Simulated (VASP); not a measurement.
# ZnO2 (Pa-3) in VASP: single point with PBEsol

Aim: the single point of ZnO2 with PBEsol.

Everything below comes from runs of VASP 6.6.1. Logs are shortened: lines on timing, memory, paths and dates and some standing lists are left out, and cuts for length are marked.

## Step 1: The cell of the first run

Symmetry: Pa-3, No. 205, cubic system. The conventional cell has a = 4.957 Å, b = 4.957 Å, c = 4.957 Å, α = 90.00°, β = 90.00°, γ = 90.00°. Zn (site symmetry -3) has 6 O at 2.14 Å within 2.8 Å. O (site symmetry 3) has 1 O at 1.50 Å within 2.0 Å.

## Step 2: Single point, PBEsol

Contents of INCAR:

```
PREC = Accurate
ENCUT = 600
EDIFF = 1E-6
ISMEAR = 0
SIGMA = 0.1
LREAL = False
LASPH = True
NELM = 120
ALGO = Normal
ISIF = 2
LWAVE = False
LCHARG = False
GGA = PS
NBANDS = 60
GGA_COMPAT = False
```

Contents of KPOINTS:

```
regular mesh
0
Gamma
  4 4 4
```

Contents of POSCAR:

```
ZnO2
1.0
    4.9573270000      0.0000000000      0.0000000000
    0.0000000000      4.9573270000      0.0000000000
    0.0000000000      0.0000000000      4.9573270000
Zn O
4 8
Direct
    0.0000000000      0.5000000000      0.5000000000
    0.5000000000      0.5000000000      0.0000000000
    0.5000000000      0.0000000000      0.5000000000
    0.0000000000      0.0000000000      0.0000000000
    0.4125830000      0.0874170000      0.9125830000
    0.0874170000      0.9125830000      0.4125830000
    0.9125830000      0.4125830000      0.0874170000
    0.5874170000      0.5874170000      0.5874170000
    0.4125830000      0.4125830000      0.4125830000
    0.0874170000      0.5874170000      0.9125830000
    0.9125830000      0.0874170000      0.5874170000
    0.5874170000      0.9125830000      0.0874170000
```

Potentials or basis: VASP PAW PBE potentials, release 64 (Zn, O).

On the command line:

```console
> cat potpaw_PBE.64/Zn/POTCAR potpaw_PBE.64/O/POTCAR > POTCAR
> mpirun -np 1 vasp_std > vasp.out
```

OUTCAR:

```text
PREC = Accurate
   ENCUT = 600
   EDIFF = 1E-6
   ISMEAR = 0
   LREAL = False
   LASPH = True
   NELM = 120
   ISIF = 2
   GGA = PS

 ion  position               nearest neighbor table
   1  0.000  0.500  0.500-   6 2.14   7 2.14   8 2.14   9 2.14  10 2.14  11 2.14
   2  0.500  0.500  0.000-   5 2.14   7 2.14   8 2.14   9 2.14  10 2.14  12 2.14
   3  0.500  0.000  0.500-   5 2.14   6 2.14   8 2.14   9 2.14  11 2.14  12 2.14
   4  0.000  0.000  0.000-   5 2.14   6 2.14   7 2.14  10 2.14  11 2.14  12 2.14
   5  0.413  0.087  0.913-  12 1.50   3 2.14   4 2.14   2 2.14
   6  0.087  0.913  0.413-  11 1.50   3 2.14   4 2.14   1 2.14
   7  0.913  0.413  0.087-  10 1.50   2 2.14   4 2.14   1 2.14
   8  0.587  0.587  0.587-   9 1.50   2 2.14   3 2.14   1 2.14
   9  0.413  0.413  0.413-   8 1.50   2 2.14   3 2.14   1 2.14
  10  0.087  0.587  0.913-   7 1.50   2 2.14   4 2.14   1 2.14
  11  0.913  0.087  0.587-   6 1.50   3 2.14   4 2.14   1 2.14
  12  0.587  0.913  0.087-   5 1.50   3 2.14   4 2.14   2 2.14

  LATTYP: Found a simple cubic cell.
 ALAT       =     4.9573270000

  Lattice vectors:

 A1 = (   4.9573270000,   0.0000000000,   0.0000000000)
 A2 = (   0.0000000000,   4.9573270000,   0.0000000000)
 A3 = (   0.0000000000,   0.0000000000,   4.9573270000)

Analysis of symmetry for initial positions (statically):
=====================================================================
 Subroutine PRICEL returns:
 Original cell was already a primitive cell.

 Routine SETGRP: Setting up the symmetry group for a
 simple cubic supercell.

 Subroutine GETGRP returns: Found 24 space group operations
 (whereof  6 operations were pure point group operations)
 out of a pool of 48 trial point group operations.

The static configuration has the point symmetry S_6 .
 The point group associated with its full space group is T_h .

Analysis of symmetry for dynamics (positions and initial velocities):
=====================================================================
 Subroutine PRICEL returns:
 Original cell was already a primitive cell.

 Routine SETGRP: Setting up the symmetry group for a
 simple cubic supercell.

 Subroutine GETGRP returns: Found 24 space group operations
 (whereof  6 operations were pure point group operations)
 out of a pool of 48 trial point group operations.

The dynamic configuration has the point symmetry S_6 .
 The point group associated with its full space group is T_h .

 Subroutine INISYM returns: Found 24 space group operations
 (whereof  6 operations are pure point group operations),
 and found     1 'primitive' translations

----------------------------------------------------------------------------------------

                                     Primitive cell

  volume of cell :     121.8268

  direct lattice vectors                    reciprocal lattice vectors
     4.957327000  0.000000000  0.000000000     0.201721613  0.000000000  0.000000000
     0.000000000  4.957327000  0.000000000     0.000000000  0.201721613  0.000000000
     0.000000000  0.000000000  4.957327000     0.000000000  0.000000000  0.201721613

  length of vectors
     4.957327000  4.957327000  4.957327000     0.201721613  0.201721613  0.201721613

  position of ions in fractional coordinates (direct lattice)
     0.000000000  0.500000000  0.500000000
     0.500000000  0.500000000  0.000000000
     0.500000000  0.000000000  0.500000000
     0.000000000  0.000000000  0.000000000
     0.412583000  0.087417000  0.912583000
     0.087417000  0.912583000  0.412583000
     0.912583000  0.412583000  0.087417000
     0.587417000  0.587417000  0.587417000
     0.412583000  0.412583000  0.412583000
     0.087417000  0.587417000  0.912583000
     0.912583000  0.087417000  0.587417000
     0.587417000  0.912583000  0.087417000

  ion indices of the primitive-cell ions
   primitive index   ion index
                 1           1
                 2           2
                 3           3
                 4           4
                 5           5
                 6           6
                 7           7
                 8           8
                 9           9
                10          10
                11          11
                12          12

----------------------------------------------------------------------------------------

 KPOINTS: regular mesh

Automatic generation of k-mesh.
 Grid dimensions read from file:
 generate k-points for:    4    4    4

 Generating k-lattice:

  Cartesian coordinates                     Fractional coordinates (reciprocal lattice)
     0.050430403  0.000000000  0.000000000     0.250000000  0.000000000  0.000000000
     0.000000000  0.050430403  0.000000000     0.000000000  0.250000000  0.000000000
     0.000000000  0.000000000  0.050430403     0.000000000  0.000000000  0.250000000

  Length of vectors
     0.050430403  0.050430403  0.050430403

  Shift w.r.t. Gamma in fractional coordinates (k-lattice)
     0.000000000  0.000000000  0.000000000

 Subroutine IBZKPT returns following result:
 ===========================================

 Found     11 irreducible k-points:

 Following reciprocal coordinates:
            Coordinates               Weight
  0.000000  0.000000  0.000000      1.000000
  0.250000  0.000000  0.000000      6.000000
  0.500000  0.000000  0.000000      3.000000
  0.250000  0.250000  0.000000     12.000000
  0.500000  0.250000  0.000000      6.000000
 -0.250000  0.500000  0.000000      6.000000
  0.500000  0.500000  0.000000      3.000000
  0.250000  0.250000  0.250000      8.000000
  0.500000  0.250000  0.250000     12.000000
  0.500000  0.500000  0.250000      6.000000
  0.500000  0.500000  0.500000      1.000000
   k-points           NKPTS =     11   k-points in BZ     NKDIM =     11   number of bands    NBANDS=     60
   number of dos      NEDOS =    301   number of ions     NIONS =     12
   total plane-waves  NPLWV =  64000
   dimension x,y,z NGX =    40 NGY =   40 NGZ =   40
   dimension x,y,z NGXF=    80 NGYF=   80 NGZF=   80
   ions per type =               4   8
   NGX,Y,Z   is equivalent  to a cutoff of  13.41, 13.41, 13.41 a.u.
   NGXF,Y,Z  is equivalent  to a cutoff of  26.83, 26.83, 26.83 a.u.
 SYSTEM =  unknown system
   PREC   = accura    normal or accurate (medium, high low for compatibility)
   ISTART =      0    job   : 0-new  1-cont  2-samecut
   ICHARG =      2    charge: 1-file 2-atom 10-const
   ISPIN  =      1    spin polarized calculation?
   LNONCOLLINEAR =      F non collinear calculations
   LSORBIT =      F    spin-orbit coupling
   LASPH  =      T    aspherical Exc in radial PAW
   ENCUT  =  600.0 eV  44.10 Ry    6.64 a.u.   9.90  9.90  9.90*2*pi/ulx,y,z
   NELM   =    120;   NELMIN=  2; NELMDL= -5     # of ELM steps
   EDIFF  = 0.1E-05   stopping-criterion for ELM
   LREAL  =      F    real-space projection
   EDIFFG = 0.1E-04   stopping-criterion for IOM
   NSW    =      0    number of steps for IOM
   IBRION =     -1    ionic relax: 0-MD 1-quasi-New 2-CG
   NFREE  =      0    steps in history (QN), initial steepest desc. (CG)
   ISIF   =      2    stress and relaxation
   ISYM   =      2    0-nonsym 1-usesym 2-fastsym
   POTIM  = 0.5000    time-step for ionic-motion
   TEBEG  =    0.0;   TEEND  =   0.0 temperature during run
   PSTRESS=    0.0 pullay stress
   NELECT =      96.0000    total number of electrons
   NUPDOWN=      -1.0000    fix difference up-down
   EMIN   =  10.00;   EMAX   =-10.00  energy-range for DOS
   EFERMI =   0.00;   METHOD = LEGACY
   ISMEAR =     0;   SIGMA  =   0.10  broadening in eV -4-tet -1-fermi 0-gaus
   EFERMI_NEDOS =   21; number of points for ismear=-14 and -15
   IALGO  =     38    algorithm
   IMIX   =      4    mixing-type and parameters
     AMIX     =   0.40;   BMIX     =  1.00
     AMIX_MAG =   1.60;   BMIX_MAG =  1.00
  volume/ion in A,a.u.               =      10.15        68.51
  Fermi-wavevector in a.u.,A,eV,Ry     =   1.512113  2.857480 31.109540  2.286487
  Thomas-Fermi vector in A             =   2.622081
   LORBIT       =      0    0 simple, 1 ext, 2 COOP (PROOUT), +10 PAW based schemes
   GGA     = PS    functional components
   LHFCALC =     F    Hartree Fock is set to
   AEXX    =    0.0000 exact exchange contribution
   IVDW    =     0    specifies the selected vdW correction
   LEPSILON=     F    determine dielectric tensor
   LRPA    =     F    only Hartree local field effects (RPA)
 non-spin polarized calculation
 Gauss-broadening in eV      SIGMA  =   0.10
  energy-cutoff  :      600.00
  volume of cell :      121.83
 maximum number of plane-waves:      4076
   NGX = 19   NGY = 19   NGZ = 19

 number of electron      96.0000002 magnetization

 Free energy of the ion-electron system (eV)
  ---------------------------------------------------
  ext. energy  EPLUGINS =         0.00000000
  ---------------------------------------------------
  free energy    TOTEN  =       -57.36157584 eV

  energy without entropy =      -57.36157584  energy(sigma->0) =      -57.36157584

 E-fermi :   3.0010     XC(G=0): -11.6415

 val. band max:        2.5449292664   @ k =   0.0000   0.0000   0.0000
 cond. band min:       4.6335563415   @ k =   0.2500   0.2500   0.0000
 fundamental gap:      2.0886270752
 Fermi energy:         3.0010473490

 k-point     1 :       0.0000    0.0000    0.0000
  band No.  band energies     occupation
      1     -19.5581      2.00000
      2     -18.8585      2.00000
      3     -18.8585      2.00000
      4     -18.8585      2.00000
      5     -13.2616      2.00000
      6     -13.2616      2.00000
[... 52 lines left out ...]
     59      12.3127      0.00000
     60      13.6222      0.00000

 k-point     2 :       0.2500    0.0000    0.0000
  band No.  band energies     occupation
      1     -19.4552      2.00000
      2     -18.9590      2.00000
      3     -18.8461      2.00000
      4     -18.8460      2.00000
      5     -13.2829      2.00000
      6     -13.2759      2.00000
[... 564 lines left out ...]
      4     -18.9680      2.00000
      5     -13.4034      2.00000
      6     -13.4034      2.00000
[... 52 lines left out ...]
     59       9.3549      0.00000
     60       9.3549      0.00000

------------------------ aborting loop because EDIFF is reached ----------------------------------------

  FORCE on cell =-STRESS in cart. coord.  units (eV):
  Direction    XX          YY          ZZ          XY          YZ          ZX
  --------------------------------------------------------------------------------------
  -------------------------------------------------------------------------------------
  Total       -5.6221541     -5.6221541     -5.6221541      0.0000000      0.0000000     -0.0000000
  in kB      -73.9384988    -73.9384988    -73.9384988      0.0000000      0.0000000     -0.0000000
  external PRESSURE =     -73.9384988 kB  Pullay stress =       0.0000000 kB

 VOLUME and BASIS-vectors are now :
 -----------------------------------------------------------------------------
  energy-cutoff  :      600.00
  volume of cell :      121.83
      direct lattice vectors                 reciprocal lattice vectors
     4.957327000  0.000000000  0.000000000     0.201721613  0.000000000  0.000000000
     0.000000000  4.957327000  0.000000000     0.000000000  0.201721613  0.000000000
     0.000000000  0.000000000  4.957327000     0.000000000  0.000000000  0.201721613

 POSITION                                       TOTAL-FORCE (eV/Angst)
 -----------------------------------------------------------------------------------
      0.00000      2.47866      2.47866         0.000000      0.000000     -0.000000
      2.47866      2.47866      0.00000         0.000000      0.000000     -0.000000
      2.47866      0.00000      2.47866         0.000000      0.000000     -0.000000
      0.00000      0.00000      0.00000         0.000000      0.000000     -0.000000
      2.04531      0.43335      4.52397         0.102527     -0.102527      0.102527
      0.43335      4.52397      2.04531        -0.102527      0.102527      0.102527
      4.52397      2.04531      0.43335         0.102527      0.102527     -0.102527
      2.91202      2.91202      2.91202        -0.102527     -0.102527     -0.102527
      2.04531      2.04531      2.04531         0.102527      0.102527      0.102527
      0.43335      2.91202      4.52397        -0.102527     -0.102527      0.102527
      4.52397      0.43335      2.91202         0.102527     -0.102527     -0.102527
      2.91202      4.52397      0.43335        -0.102527      0.102527     -0.102527
 -----------------------------------------------------------------------------------
    total drift:                               -0.000000      0.000000     -0.000000

  FREE ENERGIE OF THE ION-ELECTRON SYSTEM (eV)
  ---------------------------------------------------
  free  energy   TOTEN  =       -57.3615758386 eV

  energy  without entropy=      -57.3615758386  energy(sigma->0) =      -57.36157584
```

Run time: 2 min. Hardware: 1 thread of Intel Xeon 8481C, shared host; peak memory 0.27 GiB.

Results:

```
Free energy            : -57.3616 eV
Pressure               : -7.4 GPa
Largest force          : 0.178 eV/Å
Band gap on the k mesh : 2.09 eV (least direct gap 2.15 eV)
```

Forces on the atoms (eV/Å):
```
Zn   0.000  0.000  0.000
Zn   0.000  0.000  0.000
Zn   0.000  0.000  0.000
Zn   0.000  0.000  0.000
O    0.103 -0.103  0.103
O   -0.103  0.103  0.103
O    0.103  0.103 -0.103
O   -0.103 -0.103 -0.103
O    0.103  0.103  0.103
O   -0.103 -0.103  0.103
O    0.103 -0.103 -0.103
O   -0.103  0.103 -0.103
```

Caveat: the cell stands under tension; the PAW data sets were made with another functional, which shifts forces and pressure a little. A k mesh can miss the band edges.
